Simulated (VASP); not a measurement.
# CdBr in VASP: notebook

CdBr is run at these levels: PBE; tasks: single point.

All numbers are computed with VASP 6.6.1; they aren't measurements. Logs are shortened: lines on timing, memory, paths and dates and some standing lists are left out, and cuts for length are marked.

**1. The cell of the first run**

It takes space group Fm-3m (No. 225, cubic). The conventional cell has a = 6.226 Å, b = 6.226 Å, c = 6.226 Å, α = 90.00°, β = 90.00°, γ = 90.00°. Cd (site symmetry m-3m) has 6 Br at 3.11 Å within 4.1 Å. Br (site symmetry m-3m) has 6 Cd at 3.11 Å within 4.1 Å.

**2. Single point, PBE (30.16 Å³/atom)**

Input file INCAR:

```
PREC     = Accurate       # precision mode
ENCUT    = 520            # plane-wave cutoff, eV
EDIFF    = 1E-6           # SCF threshold, eV
ISMEAR   = -1             # smearing method
SIGMA    = 0.05           # smearing width, eV
LREAL    = False          # projectors in reciprocal space
LASPH    = True           # aspherical terms in the spheres
NELM     = 80             # most SCF steps
ALGO     = Normal         # electronic algorithm
ISIF     = 2              # what is computed and relaxed
LWAVE    = False          # write WAVECAR
LCHARG   = False          # write CHGCAR
GGA      = PE             # functional
NBANDS   = 16             # bands
```

Input file KPOINTS:

```
Automatic mesh
0
Gamma
  8 8 8
```

Input file POSCAR:

```
CdBr
1.0
    0.0000000000      3.1128218643      3.1128218643
    3.1128218643      0.0000000000      3.1128218643
    3.1128218643      3.1128218643      0.0000000000
Cd Br
1 1
Direct
    0.0000000000      0.0000000000      0.0000000000
    0.5000000000      0.5000000000      0.5000000000
```

Potentials or basis: VASP PAW PBE potentials, release 64 (Cd, Br).

Started as:

```bash
cat potpaw_PBE.64/Cd/POTCAR potpaw_PBE.64/Br/POTCAR > POTCAR
mpirun -np 1 vasp_std > vasp.out
```

OUTCAR:

```text
PREC = Accurate
   ENCUT = 520
   EDIFF = 1E-6
   ISMEAR = -1
   LREAL = False
   LASPH = True
   NELM = 80
   ISIF = 2
   GGA = PE

 ion  position               nearest neighbor table
   1  0.000  0.000  0.000-   2 3.11   2 3.11   2 3.11   2 3.11   2 3.11   2 3.11
   2  0.500  0.500  0.500-   1 3.11   1 3.11   1 3.11   1 3.11   1 3.11   1 3.11

  LATTYP: Found a face centered cubic cell.
 ALAT       =     6.2256437286

  Lattice vectors:

 A1 = (   0.0000000000,   3.1128218643,   3.1128218643)
 A2 = (   3.1128218643,   0.0000000000,   3.1128218643)
 A3 = (   3.1128218643,   3.1128218643,   0.0000000000)

Analysis of symmetry for initial positions (statically):
=====================================================================
 Subroutine PRICEL returns:
 Original cell was already a primitive cell.

 Routine SETGRP: Setting up the symmetry group for a
 face centered cubic supercell.

 Subroutine GETGRP returns: Found 48 space group operations
 (whereof 48 operations were pure point group operations)
 out of a pool of 48 trial point group operations.

The static configuration has the point symmetry O_h .

Analysis of symmetry for dynamics (positions and initial velocities):
=====================================================================
 Subroutine PRICEL returns:
 Original cell was already a primitive cell.

 Routine SETGRP: Setting up the symmetry group for a
 face centered cubic supercell.

 Subroutine GETGRP returns: Found 48 space group operations
 (whereof 48 operations were pure point group operations)
 out of a pool of 48 trial point group operations.

The dynamic configuration has the point symmetry O_h .

 Subroutine INISYM returns: Found 48 space group operations
 (whereof 48 operations are pure point group operations),
 and found     1 'primitive' translations

----------------------------------------------------------------------------------------

                                     Primitive cell

  volume of cell :      60.3244

  direct lattice vectors                    reciprocal lattice vectors
     0.000000000  3.112821864  3.112821864    -0.160625960  0.160625960  0.160625960
     3.112821864  0.000000000  3.112821864     0.160625960 -0.160625960  0.160625960
     3.112821864  3.112821864  0.000000000     0.160625960  0.160625960 -0.160625960

  length of vectors
     4.402194898  4.402194898  4.402194898     0.278212324  0.278212324  0.278212324

  position of ions in fractional coordinates (direct lattice)
     0.000000000  0.000000000  0.000000000
     0.500000000  0.500000000  0.500000000

  ion indices of the primitive-cell ions
   primitive index   ion index
                 1           1
                 2           2

----------------------------------------------------------------------------------------

 KPOINTS: Automatic mesh

Automatic generation of k-mesh.
 Grid dimensions read from file:
 generate k-points for:    8    8    8

 Generating k-lattice:

  Cartesian coordinates                     Fractional coordinates (reciprocal lattice)
    -0.020078245  0.020078245  0.020078245     0.125000000  0.000000000  0.000000000
     0.020078245 -0.020078245  0.020078245     0.000000000  0.125000000  0.000000000
     0.020078245  0.020078245 -0.020078245     0.000000000  0.000000000  0.125000000

  Length of vectors
     0.034776540  0.034776540  0.034776540

  Shift w.r.t. Gamma in fractional coordinates (k-lattice)
     0.000000000  0.000000000  0.000000000

 Subroutine IBZKPT returns following result:
 ===========================================

 Found     29 irreducible k-points:

 Following reciprocal coordinates:
            Coordinates               Weight
  0.000000  0.000000  0.000000      1.000000
  0.125000  0.000000  0.000000      8.000000
  0.250000  0.000000  0.000000      8.000000
  0.375000  0.000000  0.000000      8.000000
  0.500000  0.000000  0.000000      4.000000
  0.125000  0.125000  0.000000      6.000000
[... 16 lines left out ...]
  0.500000  0.250000  0.125000     48.000000
 -0.375000  0.250000  0.125000     24.000000
 [... further k-points ...]
   k-points           NKPTS =     29   k-points in BZ     NKDIM =     29   number of bands    NBANDS=     16
   number of dos      NEDOS =    301   number of ions     NIONS =      2
   total plane-waves  NPLWV =  46656
   dimension x,y,z NGX =    36 NGY =   36 NGZ =   36
   dimension x,y,z NGXF=    72 NGYF=   72 NGZF=   72
   ions per type =               1   1
   NGX,Y,Z   is equivalent  to a cutoff of  13.60, 13.60, 13.60 a.u.
   NGXF,Y,Z  is equivalent  to a cutoff of  27.19, 27.19, 27.19 a.u.
 SYSTEM =  unknown system
   PREC   = accura    normal or accurate (medium, high low for compatibility)
   ISTART =      0    job   : 0-new  1-cont  2-samecut
   ICHARG =      2    charge: 1-file 2-atom 10-const
   ISPIN  =      1    spin polarized calculation?
   LNONCOLLINEAR =      F non collinear calculations
   LSORBIT =      F    spin-orbit coupling
   LASPH  =      T    aspherical Exc in radial PAW
   ENCUT  =  520.0 eV  38.22 Ry    6.18 a.u.   8.19  8.19  8.19*2*pi/ulx,y,z
   NELM   =     80;   NELMIN=  2; NELMDL= -5     # of ELM steps
   EDIFF  = 0.1E-05   stopping-criterion for ELM
   LREAL  =      F    real-space projection
   EDIFFG = 0.1E-04   stopping-criterion for IOM
   NSW    =      0    number of steps for IOM
   IBRION =     -1    ionic relax: 0-MD 1-quasi-New 2-CG
   NFREE  =      0    steps in history (QN), initial steepest desc. (CG)
   ISIF   =      2    stress and relaxation
   ISYM   =      2    0-nonsym 1-usesym 2-fastsym
   POTIM  = 0.5000    time-step for ionic-motion
   TEBEG  =    0.0;   TEEND  =   0.0 temperature during run
   PSTRESS=    0.0 pullay stress
   NELECT =      19.0000    total number of electrons
   NUPDOWN=      -1.0000    fix difference up-down
   EMIN   =  10.00;   EMAX   =-10.00  energy-range for DOS
   EFERMI =   0.00;   METHOD = LEGACY
   ISMEAR =    -1;   SIGMA  =   0.05  broadening in eV -4-tet -1-fermi 0-gaus
   EFERMI_NEDOS =   21; number of points for ismear=-14 and -15
   IALGO  =     38    algorithm
   IMIX   =      4    mixing-type and parameters
     AMIX     =   0.40;   BMIX     =  1.00
     AMIX_MAG =   1.60;   BMIX_MAG =  1.00
  volume/ion in A,a.u.               =      30.16       203.54
  Fermi-wavevector in a.u.,A,eV,Ry     =   1.113854  2.104880 16.880363  1.240672
  Thomas-Fermi vector in A             =   2.250443
   LORBIT       =      0    0 simple, 1 ext, 2 COOP (PROOUT), +10 PAW based schemes
   GGA     = PE    functional components
   LHFCALC =     F    Hartree Fock is set to
   AEXX    =    0.0000 exact exchange contribution
   IVDW    =     0    specifies the selected vdW correction
   LEPSILON=     F    determine dielectric tensor
   LRPA    =     F    only Hartree local field effects (RPA)
 non-spin polarized calculation
  energy-cutoff  :      520.00
  volume of cell :       60.32
 maximum number of plane-waves:      1639
 NGX is ok and might be reduce to    36
   NGX = 17   NGY = 17   NGZ = 17

 number of electron      19.0000000 magnetization

 Free energy of the ion-electron system (eV)
  ---------------------------------------------------
  ext. energy  EPLUGINS =         0.00000000
  ---------------------------------------------------
  free energy    TOTEN  =        -3.05790737 eV

  energy without entropy =       -3.05083860  energy(sigma->0) =       -3.05437298

 E-fermi :   1.8658     XC(G=0):  -8.8001

 val. band max:        1.8006528958   @ k =  -0.2500   0.5000   0.2500
 cond. band min:       1.8663452563   @ k =   0.3750   0.2500   0.1250
 fundamental gap:      0.0656923606
 Fermi energy:         1.8657966042

 k-point     1 :       0.0000    0.0000    0.0000
  band No.  band energies     occupation
      1     -14.1126      2.00000
      2      -6.6283      2.00000
      3      -6.6283      2.00000
      4      -6.6243      2.00000
      5      -6.6243      2.00000
      6      -6.6243      2.00000
[... 8 lines left out ...]
     15       9.0660      0.00000
     16       9.0660      0.00000

 k-point     2 :       0.1250    0.0000    0.0000
  band No.  band energies     occupation
      1     -14.0807      2.00000
      2      -6.6487      2.00000
      3      -6.6487      2.00000
      4      -6.6284      2.00000
      5      -6.6148      2.00000
      6      -6.6148      2.00000
[... 8 lines left out ...]
     15       9.4258      0.00000
     16       9.4347      0.00000

 k-point     3 :       0.2500    0.0000    0.0000
  band No.  band energies     occupation
      1     -14.0016      2.00000
      2      -6.6981      2.00000
      3      -6.6981      2.00000
      4      -6.6430      2.00000
      5      -6.5907      2.00000
      6      -6.5907      2.00000
[... 8 lines left out ...]
     15      10.1854      0.00000
     16      10.1854      0.00000

 k-point     4 :       0.3750    0.0000    0.0000
  band No.  band energies     occupation
      1     -13.9195      2.00000
      2      -6.7462      2.00000
      3      -6.7462      2.00000
      4      -6.6666      2.00000
      5      -6.5664      2.00000
      6      -6.5664      2.00000
[... 8 lines left out ...]
     15      11.3652      0.00000
     16      11.3652      0.00000

 k-point     5 :       0.5000    0.0000    0.0000
  band No.  band energies     occupation
      1     -13.8845      2.00000
      2      -6.7658      2.00000
      3      -6.7658      2.00000
      4      -6.6797      2.00000
      5      -6.5563      2.00000
      6      -6.5563      2.00000
[... 8 lines left out ...]
     15      12.4104      0.00000
     16      12.4104      0.00000

 k-point     6 :       0.1250    0.1250    0.0000
  band No.  band energies     occupation
      1     -14.0712      2.00000
      2      -6.6717      2.00000
      3      -6.6312      2.00000
      4      -6.6227      2.00000
      5      -6.6143      2.00000
      6      -6.6143      2.00000
[... 8 lines left out ...]
     15      10.5332      0.00000
     16      10.5332      0.00000

 k-point     7 :       0.2500    0.1250    0.0000
  band No.  band energies     occupation
      1     -14.0107      2.00000
      2      -6.7065      2.00000
      3      -6.6483      2.00000
      4      -6.6385      2.00000
      5      -6.6002      2.00000
      6      -6.5876      2.00000
[... 8 lines left out ...]
     15      10.7977      0.00000
     16      10.9716      0.00000

 k-point     8 :       0.3750    0.1250    0.0000
  band No.  band energies     occupation
      1     -13.9324      2.00000
      2      -6.7306      2.00000
      3      -6.6978      2.00000
      4      -6.6511      2.00000
      5      -6.5803      2.00000
      6      -6.5624      2.00000
[... 8 lines left out ...]
     15      11.2971      0.00000
     16      11.9024      0.00000

 k-point     9 :       0.5000    0.1250    0.0000
  band No.  band energies     occupation
      1     -13.8827      2.00000
      2      -6.7413      2.00000
      3      -6.7336      2.00000
      4      -6.6637      2.00000
      5      -6.5624      2.00000
      6      -6.5536      2.00000
[... 8 lines left out ...]
     15      11.9926      0.00000
     16      12.5185      0.00000
[... 172 lines left out ...]
 k-point    19 :       0.5000    0.3750    0.0000
  band No.  band energies     occupation
      1     -13.8732      2.00000
      2      -6.6641      2.00000
      3      -6.6156      2.00000
      4      -6.5507      2.00000
      5      -6.5372      2.00000
      6      -6.5199      2.00000
[... 8 lines left out ...]
     15      13.4782      0.00000
     16      13.5879      0.00000

 k-point    20 :      -0.3750    0.3750    0.0000
  band No.  band energies     occupation
      1     -13.8603      2.00000
      2      -6.6672      2.00000
      3      -6.6579      2.00000
      4      -6.5712      2.00000
      5      -6.5431      2.00000
      6      -6.5288      2.00000
[... 8 lines left out ...]
     15      12.2966      0.00000
     16      13.4398      0.00000

 k-point    21 :       0.5000    0.5000    0.0000
  band No.  band energies     occupation
      1     -13.8711      2.00000
      2      -6.6719      2.00000
      3      -6.5897      2.00000
      4      -6.5311      2.00000
      5      -6.5311      2.00000
      6      -6.4776      2.00000
[... 8 lines left out ...]
     15      13.1912      0.00000
     16      13.4716      0.00000

 k-point    22 :       0.3750    0.2500    0.1250
  band No.  band energies     occupation
      1     -13.9533      2.00000
      2      -6.7163      2.00000
      3      -6.6632      2.00000
      4      -6.6411      2.00000
      5      -6.5838      2.00000
      6      -6.5665      2.00000
[... 8 lines left out ...]
     15      11.8897      0.00000
     16      12.0224      0.00000

 k-point    23 :       0.5000    0.2500    0.1250
  band No.  band energies     occupation
      1     -13.8945      2.00000
      2      -6.7204      2.00000
      3      -6.6788      2.00000
      4      -6.6393      2.00000
      5      -6.5670      2.00000
      6      -6.5523      2.00000
[... 8 lines left out ...]
     15      12.1386      0.00000
     16      12.3533      0.00000

 k-point    24 :      -0.3750    0.2500    0.1250
  band No.  band energies     occupation
      1     -13.8698      2.00000
      2      -6.7292      2.00000
      3      -6.6723      2.00000
      4      -6.6400      2.00000
      5      -6.5585      2.00000
      6      -6.5510      2.00000
[... 8 lines left out ...]
     15      10.7279      0.00000
     16      13.0152      0.00000

 [... further k-points ...]
[... 5 lines left out ...]
  --------------------------------------------------------------------------------------
  -------------------------------------------------------------------------------------
  Total        0.0245451      0.0245451      0.0245451     -0.0000000     -0.0000000      0.0000000
  in kB        0.6519018      0.6519018      0.6519018     -0.0000000     -0.0000000      0.0000000
  external PRESSURE =       0.6519018 kB  Pullay stress =       0.0000000 kB

 VOLUME and BASIS-vectors are now :
 -----------------------------------------------------------------------------
  energy-cutoff  :      520.00
  volume of cell :       60.32
      direct lattice vectors                 reciprocal lattice vectors
     0.000000000  3.112821864  3.112821864    -0.160625960  0.160625960  0.160625960
     3.112821864  0.000000000  3.112821864     0.160625960 -0.160625960  0.160625960
     3.112821864  3.112821864  0.000000000     0.160625960  0.160625960 -0.160625960

 POSITION                                       TOTAL-FORCE (eV/Angst)
 -----------------------------------------------------------------------------------
      0.00000      0.00000      0.00000        -0.000000      0.000000      0.000000
      3.11282      3.11282      3.11282         0.000000     -0.000000     -0.000000
 -----------------------------------------------------------------------------------
    total drift:                                0.000000      0.000000      0.000000

  FREE ENERGIE OF THE ION-ELECTRON SYSTEM (eV)
  ---------------------------------------------------
  free  energy   TOTEN  =        -3.0579073738 eV

  energy  without entropy=       -3.0508385958  energy(sigma->0) =       -3.05437298
```

Run time: 36 s. Hardware: 1 thread of AMD EPYC 7R43 (Zen 3), shared host; peak memory 0.17 GiB.

Results:

* Free energy: -3.0579 eV
* Pressure: 0.1 GPa
* Band gap on the k mesh: zero (an odd number of electrons rules out a gap without spin polarisation)

Levels at points of the mesh, in eV from the Fermi level:
```csv
k point,band 7,band 8,band 9,band 10,band 11,band 12,band 13,band 14
"(0.00, 0.00, 0.00)",-3.41,-3.41,-3.41,-2.54,7.07,7.07,7.07,7.20
"(0.50, 0.00, 0.00)",-5.75,-3.13,-3.13,1.45,1.81,3.98,3.98,8.68
"(0.50, 0.50, 0.00)",-5.11,-4.06,-4.06,-1.69,4.49,5.38,6.70,6.70
```

Caveat: an odd number of electrons without spin polarisation forces a metal; a magnetic or distorted state may lie lower.

(Part 1 of 2 ends here.)
